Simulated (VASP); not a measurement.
Crystal: AlN.

```xyz
4
Lattice="3.1108 0.0000 0.0000 -1.5554 2.6940 0.0000 0.0000 0.0000 4.9788" Properties=species:S:1:pos:R:3 pbc="T T T"
Al    0.0000    1.7960    0.0078
Al    1.5554    0.8980    2.4972
N     0.0000    1.7960    1.9090
N     1.5554    0.8980    4.3984
```

Base run:

- Program: VASP 6.6.1
- Functional: revPBE
- Potentials or basis: VASP PAW PBE potentials, release 64 (Al, N)
- Cutoff: 600 eV
- k mesh: 8 × 8 × 6
- Occupations: gaussian, width 0.05 eV
- Spin: no spin polarisation

Its results: band gap on the k mesh 4.25 eV; pressure 6.2 GPa; largest force 0.012 eV/Å.

Problem. The run is repeated on the same cell with these changes: functional from revPBE to PBEsol; dispersion from none to D3(BJ). What comes out?

Solution. Band gap on the k mesh 4.14 eV; pressure -3.1 GPa; largest force 0.010 eV/Å.

Several settings changed at once.

Caveats: the PAW data sets were made with another functional, which shifts forces and pressure a little; the cell stands under pressure (at least some runs); the cell stands under tension (at least some runs).

A k mesh can miss the band edges.

Wall time of the runs with 4 atoms in the input: PBEsol+D3(BJ) single point, 48 s; revPBE single point, 52 s. They ran on one MPI rank of Intel Xeon 8259CL. Launch command: `mpirun -np 1 vasp_std > vasp.out`. This isn't a like-for-like benchmark. The hosts were shared with other jobs.
